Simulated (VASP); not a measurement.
# CdSe (C2) in VASP: further runs

Runs on CdSe. Level: PBEsol. Tasks: single point.

Program: VASP 6.6.1. These are calculated values, not measurements. Logs are shortened: lines on timing, memory, paths and dates and some standing lists are left out, and cuts for length are marked.

**1. The cell of the first run**

Symmetry: C2, No. 5, monoclinic system. Conventional cell: a = 5.493 Å, b = 6.083 Å, c = 3.777 Å, α = 90.00°, β = 127.08°, γ = 90.00°. Cd (site symmetry 2) has 4 Se at 2.42 to 2.68 Å within 3.2 Å. Within 3.2 Å of Se (site symmetry 2) lie 4 Cd at 2.42 to 2.68 Å.

**2. Single point, PBEsol (engineering shear strain xz -0.1467, normal strain along z -0.1000)**

Contents of INCAR:

```
  ALGO = Normal
  EDIFF = 1E-6
  ENCUT = 520
  GGA = PS
  ISIF = 2
  ISMEAR = 0
  LASPH = True
  LCHARG = False
  LREAL = False
  LWAVE = False
  NBANDS = 16
  NELM = 100
  PREC = Accurate
  SIGMA = 0.05
```

Contents of KPOINTS:

```
k-points
0
Gamma
  10 10 10
```

Contents of POSCAR:

```
CdSe
1.0
   -0.2230800596      2.7371786459      3.0413096065
    3.0413096065     -0.2230800596      3.0413096065
    2.8182295469      2.5140985862      0.0000000000
Cd Se
1 1
Direct
    0.0000000000      0.0000000000      0.0000000000
    0.7500000000      0.7500000000      0.7500000000
```

Potentials or basis: VASP PAW PBE potentials, release 64 (Cd, Se).

Command:

```console
$ cat potpaw_PBE.64/Cd/POTCAR potpaw_PBE.64/Se/POTCAR > POTCAR
$ mpirun -np 1 vasp_std > vasp.out
```

OUTCAR:

```text
EDIFF = 1E-6
   ENCUT = 520
   GGA = PS
   ISIF = 2
   ISMEAR = 0
   LASPH = True
   LREAL = False
   NELM = 100
   PREC = Accurate

 ion  position               nearest neighbor table
   1  0.000  0.000  0.000-   2 2.42   2 2.42   2 2.68   2 2.68
   2  0.750  0.750  0.750-   1 2.42   1 2.42   1 2.68   1 2.68

  LATTYP: Found a base centered monoclinic cell.
 ALAT       =     5.4925082257
 B/A-ratio  =     1.1074392542
 C/A-ratio  =     0.6876008294
 COS(beta)  =    -0.6028786645

  Lattice vectors:

 A1 = (   0.2230800596,  -2.7371786458,   3.0413096065)
 A2 = (   0.2230800596,  -2.7371786459,  -3.0413096065)
 A3 = (   2.8182295469,   2.5140985862,   0.0000000000)

Analysis of symmetry for initial positions (statically):
=====================================================================
 Subroutine PRICEL returns:
 Original cell was already a primitive cell.

 Routine SETGRP: Setting up the symmetry group for a
 base centered monoclinic supercell.

 Subroutine GETGRP returns: Found  2 space group operations
 (whereof  2 operations were pure point group operations)
 out of a pool of  4 trial point group operations.

The static configuration has the point symmetry C_2 .

Analysis of symmetry for dynamics (positions and initial velocities):
=====================================================================
 Subroutine PRICEL returns:
 Original cell was already a primitive cell.

 Routine SETGRP: Setting up the symmetry group for a
 base centered monoclinic supercell.

 Subroutine GETGRP returns: Found  2 space group operations
 (whereof  2 operations were pure point group operations)
 out of a pool of  4 trial point group operations.

The dynamic configuration has the point symmetry C_2 .

 Subroutine INISYM returns: Found  2 space group operations
 (whereof  2 operations are pure point group operations),
 and found     1 'primitive' translations

----------------------------------------------------------------------------------------

                                     Primitive cell

  volume of cell :      50.3327

  direct lattice vectors                    reciprocal lattice vectors
    -0.223080060  2.737178646  3.041309607    -0.151912162  0.170289004  0.164402861
     3.041309607 -0.223080060  3.041309607     0.151912162 -0.170289004  0.164402861
     2.818229547  2.514098586  0.000000000     0.178870989  0.197247831 -0.164402861

  length of vectors
     4.097740325  4.306842574  3.776653212     0.281254246  0.281254246  0.312937435

  position of ions in fractional coordinates (direct lattice)
     0.000000000  0.000000000  0.000000000
     0.750000000  0.750000000  0.750000000

  ion indices of the primitive-cell ions
   primitive index   ion index
                 1           1
                 2           2

----------------------------------------------------------------------------------------

 KPOINTS: k-points

Automatic generation of k-mesh.
 Grid dimensions read from file:
 generate k-points for:   10   10   10

 Generating k-lattice:

  Cartesian coordinates                     Fractional coordinates (reciprocal lattice)
    -0.015191216  0.017028900  0.016440286     0.100000000  0.000000000  0.000000000
     0.015191216 -0.017028900  0.016440286    -0.000000000  0.100000000 -0.000000000
     0.017887099  0.019724783 -0.016440286     0.000000000  0.000000000  0.100000000

  Length of vectors
     0.028125425  0.028125425  0.031293744

  Shift w.r.t. Gamma in fractional coordinates (k-lattice)
     0.000000000  0.000000000  0.000000000

 Subroutine IBZKPT returns following result:
 ===========================================

 Found    282 irreducible k-points:

 Following reciprocal coordinates:
            Coordinates               Weight
  0.000000  0.000000  0.000000      1.000000
  0.100000 -0.000000 -0.000000      4.000000
  0.200000 -0.000000 -0.000000      4.000000
  0.300000  0.000000  0.000000      4.000000
  0.400000  0.000000 -0.000000      4.000000
  0.500000 -0.000000 -0.000000      2.000000
[... 16 lines left out ...]
  0.300000  0.300000  0.000000      2.000000
  0.400000  0.300000 -0.000000      4.000000
 [... further k-points ...]
   k-points           NKPTS =    282   k-points in BZ     NKDIM =    282   number of bands    NBANDS=     16
   number of dos      NEDOS =    301   number of ions     NIONS =      2
   total plane-waves  NPLWV =  26880
   dimension x,y,z NGX =    30 NGY =   32 NGZ =   28
   dimension x,y,z NGXF=    60 NGYF=   64 NGZF=   56
   ions per type =               1   1
   NGX,Y,Z   is equivalent  to a cutoff of  12.17, 12.35, 12.33 a.u.
   NGXF,Y,Z  is equivalent  to a cutoff of  24.34, 24.70, 24.65 a.u.
 SYSTEM =  unknown system
   PREC   = accura    normal or accurate (medium, high low for compatibility)
   ISTART =      0    job   : 0-new  1-cont  2-samecut
   ICHARG =      2    charge: 1-file 2-atom 10-const
   ISPIN  =      1    spin polarized calculation?
   LNONCOLLINEAR =      F non collinear calculations
   LSORBIT =      F    spin-orbit coupling
   LASPH  =      T    aspherical Exc in radial PAW
   ENCUT  =  520.0 eV  38.22 Ry    6.18 a.u.   7.62  8.01  7.02*2*pi/ulx,y,z
   NELM   =    100;   NELMIN=  2; NELMDL= -5     # of ELM steps
   EDIFF  = 0.1E-05   stopping-criterion for ELM
   LREAL  =      F    real-space projection
   EDIFFG = 0.1E-04   stopping-criterion for IOM
   NSW    =      0    number of steps for IOM
   IBRION =     -1    ionic relax: 0-MD 1-quasi-New 2-CG
   NFREE  =      0    steps in history (QN), initial steepest desc. (CG)
   ISIF   =      2    stress and relaxation
   ISYM   =      2    0-nonsym 1-usesym 2-fastsym
   POTIM  = 0.5000    time-step for ionic-motion
   TEBEG  =    0.0;   TEEND  =   0.0 temperature during run
   PSTRESS=    0.0 pullay stress
   NELECT =      18.0000    total number of electrons
   NUPDOWN=      -1.0000    fix difference up-down
   EMIN   =  10.00;   EMAX   =-10.00  energy-range for DOS
   EFERMI =   0.00;   METHOD = LEGACY
   ISMEAR =     0;   SIGMA  =   0.05  broadening in eV -4-tet -1-fermi 0-gaus
   EFERMI_NEDOS =   21; number of points for ismear=-14 and -15
   IALGO  =     38    algorithm
   IMIX   =      4    mixing-type and parameters
     AMIX     =   0.40;   BMIX     =  1.00
     AMIX_MAG =   1.60;   BMIX_MAG =  1.00
  volume/ion in A,a.u.               =      25.17       169.83
  Fermi-wavevector in a.u.,A,eV,Ry     =   1.162025  2.195909 18.371981  1.350302
  Thomas-Fermi vector in A             =   2.298591
   LORBIT       =      0    0 simple, 1 ext, 2 COOP (PROOUT), +10 PAW based schemes
   GGA     = PS    functional components
   LHFCALC =     F    Hartree Fock is set to
   AEXX    =    0.0000 exact exchange contribution
   IVDW    =     0    specifies the selected vdW correction
   LEPSILON=     F    determine dielectric tensor
   LRPA    =     F    only Hartree local field effects (RPA)
 non-spin polarized calculation
 Gauss-broadening in eV      SIGMA  =   0.05
  energy-cutoff  :      520.00
  volume of cell :       50.33
 maximum number of plane-waves:      1382
   NGX = 15   NGY = 15   NGZ = 15

 number of electron      17.9999998 magnetization

 Free energy of the ion-electron system (eV)
  ---------------------------------------------------
  ext. energy  EPLUGINS =         0.00000000
  ---------------------------------------------------
  free energy    TOTEN  =        -5.77101667 eV

  energy without entropy =       -5.77100939  energy(sigma->0) =       -5.77101303

 E-fermi :   2.2884     XC(G=0):  -9.6204

 val. band max:        2.2168467793   @ k =   0.0000   0.0000   0.0000
 cond. band min:       2.3599341749   @ k =   0.0000   0.0000   0.0000
 fundamental gap:      0.1430873956
 Fermi energy:         2.2883927797

 k-point     1 :       0.0000    0.0000    0.0000
  band No.  band energies     occupation
      1     -11.6014      2.00000
      2      -6.7183      2.00000
      3      -6.6751      2.00000
      4      -6.5597      2.00000
      5      -6.1635      2.00000
      6      -6.0988      2.00000
[... 8 lines left out ...]
     15      12.3414      0.00000
     16      13.3664      0.00000

 k-point     2 :       0.1000   -0.0000   -0.0000
  band No.  band energies     occupation
      1     -11.5635      2.00000
      2      -6.7085      2.00000
      3      -6.6615      2.00000
      4      -6.5346      2.00000
      5      -6.1601      2.00000
      6      -6.0990      2.00000
[... 8 lines left out ...]
     15      12.6059      0.00000
     16      12.7895      0.00000

 k-point     3 :       0.2000   -0.0000   -0.0000
  band No.  band energies     occupation
      1     -11.4628      2.00000
      2      -6.6835      2.00000
      3      -6.6310      2.00000
      4      -6.4453      2.00000
      5      -6.1476      2.00000
      6      -6.0974      2.00000
[... 8 lines left out ...]
     15      12.3225      0.00000
     16      13.4332      0.00000

 k-point     4 :       0.3000    0.0000    0.0000
  band No.  band energies     occupation
      1     -11.3355      2.00000
      2      -6.6548      2.00000
      3      -6.6025      2.00000
      4      -6.2764      2.00000
      5      -6.1228      2.00000
      6      -6.0840      2.00000
[... 8 lines left out ...]
     15      12.2162      0.00000
     16      13.5086      0.00000
[... 324 lines left out ...]
 k-point    22 :      -0.2000    0.2000   -0.0000
  band No.  band energies     occupation
      1     -11.3005      2.00000
      2      -6.6495      2.00000
      3      -6.5754      2.00000
      4      -6.2977      2.00000
      5      -6.1146      2.00000
      6      -6.0329      2.00000
[... 8 lines left out ...]
     15      13.2349      0.00000
     16      14.1181      0.00000

 k-point    23 :       0.3000    0.3000    0.0000
  band No.  band energies     occupation
      1     -11.2058      2.00000
      2      -6.5731      2.00000
      3      -6.4978      2.00000
      4      -6.2969      2.00000
      5      -6.1277      2.00000
      6      -6.0536      2.00000
[... 8 lines left out ...]
     15      13.6768      0.00000
     16      16.2828      0.00000

 k-point    24 :       0.4000    0.3000   -0.0000
  band No.  band energies     occupation
      1     -11.1182      2.00000
      2      -6.5468      2.00000
      3      -6.4795      2.00000
      4      -6.2297      2.00000
      5      -6.0819      2.00000
      6      -5.9644      2.00000
[... 8 lines left out ...]
     15      14.0652      0.00000
     16      16.0818      0.00000

 [... further k-points ...]

------------------------ aborting loop because EDIFF is reached ----------------------------------------

  FORCE on cell =-STRESS in cart. coord.  units (eV):
  Direction    XX          YY          ZZ          XY          YZ          ZX
  --------------------------------------------------------------------------------------
  -------------------------------------------------------------------------------------
  Total        3.0984476      3.0280975      3.0667928      3.3537569      0.0000000     -0.0000000
  in kB       98.6289360     96.3895710     97.6213080    106.7558722      0.0000000     -0.0000000
  external PRESSURE =      97.5466050 kB  Pullay stress =       0.0000000 kB

 VOLUME and BASIS-vectors are now :
 -----------------------------------------------------------------------------
  energy-cutoff  :      520.00
  volume of cell :       50.33
      direct lattice vectors                 reciprocal lattice vectors
    -0.223080060  2.737178646  3.041309607    -0.151912162  0.170289004  0.164402861
     3.041309607 -0.223080060  3.041309607     0.151912162 -0.170289004  0.164402861
     2.818229547  2.514098586  0.000000000     0.178870989  0.197247831 -0.164402861

 POSITION                                       TOTAL-FORCE (eV/Angst)
 -----------------------------------------------------------------------------------
      0.00000      0.00000      0.00000         0.000000      0.000000      1.777474
      4.22734      3.77115      4.56196         0.000000     -0.000000     -1.777474
 -----------------------------------------------------------------------------------
    total drift:                                0.000002      0.000001      0.000011

  FREE ENERGIE OF THE ION-ELECTRON SYSTEM (eV)
  ---------------------------------------------------
  free  energy   TOTEN  =        -5.7710166695 eV

  energy  without entropy=       -5.7710093852  energy(sigma->0) =       -5.77101303
```

Run time: 98 s. Hardware: 1 thread of AMD EPYC 9R45 (Zen 5), shared host; peak memory 0.33 GiB.

What came out:

```
Free energy            : -5.7710 eV
Pressure               : 9.8 GPa
Largest force          : 1.777 eV/Å
Band gap on the k mesh : 0.14 eV
```

Forces on the atoms (eV/Å):
```
Cd   0.000  0.000  1.777
Se   0.000  0.000 -1.777
```

Caveat: the cell differs from its parent crystal (engineering shear strain xz -0.1467, normal strain along z -0.1000); the cell stands under pressure; semilocal functionals underestimate gaps, and a narrow one can read as zero; the PAW data sets were made with another functional, which shifts forces and pressure a little.

(Part 1 of 2 ends here.)
